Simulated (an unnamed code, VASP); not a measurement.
Two plane-wave programs on SrB2

```
Sr B
1.0
     0.00000    3.59921    3.59921
     3.59921    0.00000    3.59921
     3.59921    3.59921    0.00000
Sr B
2 4
Direct
  0.25000 0.25000 0.25000
  0.00000 0.00000 0.00000
  0.62500 0.62500 0.62500
  0.12500 0.62500 0.62500
  0.62500 0.12500 0.62500
  0.62500 0.62500 0.12500
```

Change from the starting cell: species swapped into the TmFe2 type (Fd-3m, No. 227).

Alike in both runs: task single point; functional PBE; k mesh 4 × 4 × 4; occupations gaussian, width 0.1 eV; no spin polarisation.

|  | VASP | unnamed code |
| --- | --- | --- |
| version | VASP 6.6.1 | unnamed code |
| potentials or method | VASP PAW PBE potentials, release 64 (Sr_sv, B) | scalar-relativistic, plane waves, PAW |
| plane-wave cutoff (eV) | 500 | 420 |
| valence electrons in the cell | 32 | 32 |

```csv
,VASP,unnamed code,unnamed code less VASP
gap on the k mesh at the Fermi level (eV),none,none,-
pressure (GPa),-8.9,-9.2,-0.29
```

A gap of «none» marks a metal or a gap that the smearing closes.

The k mesh is coarse, so the values compare programs but aren't converged.

Run times:

- unnamed code: 0.96 s of wall time on 1 thread of an Intel Xeon Platinum 8488C (Sapphire Rapids), started by `dft run input.yaml --threads 1 --pin off --max-ram 2560MiB --backend cpu --events-out ev --progress --plain --runs-dir out`.

Each run was timed once on a host shared with other jobs, which can slow it. A time includes anything else that the run computed. The unnamed code was a development build. These times show the scale of the cost.
